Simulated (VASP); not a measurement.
Input of a VASP 6.6.1 run:

The input INCAR:

```
SYSTEM = Yb3BP3
PREC = Accurate
ENCUT = 520
EDIFF = 1E-7
ISMEAR = 0
SIGMA = 0.1
LREAL = .FALSE.
LASPH = .TRUE.
NELM = 80
ALGO = Normal
ISIF = 2
LWAVE = .FALSE.
LCHARG = .FALSE.
GGA = PE
NBANDS = 54
```

Contents of KPOINTS:

```
Automatic mesh
0
G
  8 8 8
  0 0 0
```

File POSCAR:

```
Yb3BP3
1.0
    5.3897591699      0.0000000000      0.0000000000
    0.0000000000      5.3897591699      0.0000000000
    0.0000000000      0.0000000000      5.3897591699
Yb B P
3 1 3
Direct
    0.5000000000      0.5000000000      0.0000000000
    0.0000000000      0.5000000000      0.5000000000
    0.5000000000      0.0000000000      0.5000000000
    0.5000000000      0.5000000000      0.5000000000
    0.5000000000      0.0000000000      0.0000000000
    0.0000000000      0.5000000000      0.0000000000
    0.0000000000      0.0000000000      0.5000000000
```

Potentials or basis: VASP PAW PBE potentials, release 64 (Yb, B, P).

Command:

```bash
$ cat potpaw_PBE.64/Yb/POTCAR potpaw_PBE.64/B/POTCAR potpaw_PBE.64/P/POTCAR > POTCAR
$ mpirun -np 1 vasp_std > vasp.out
```

Q: Predict the pressure.

A: 1.8 GPa.

Q: What does it give for the band gap on the k mesh?

A: Zero (bands 45 and 46 overlap by 1.13 eV).

Caveat: spin-orbit coupling is left out, which moves the levels of the heavy elements. Spin polarisation is off, so any magnetic state and its effect on volume and gap are missing.

Timing: the PBE single point behind this (7 atoms in its input) took 9.5 min on one MPI rank of AMD EPYC 9R45 (Zen 5). The host was shared with other jobs, which can slow a run.
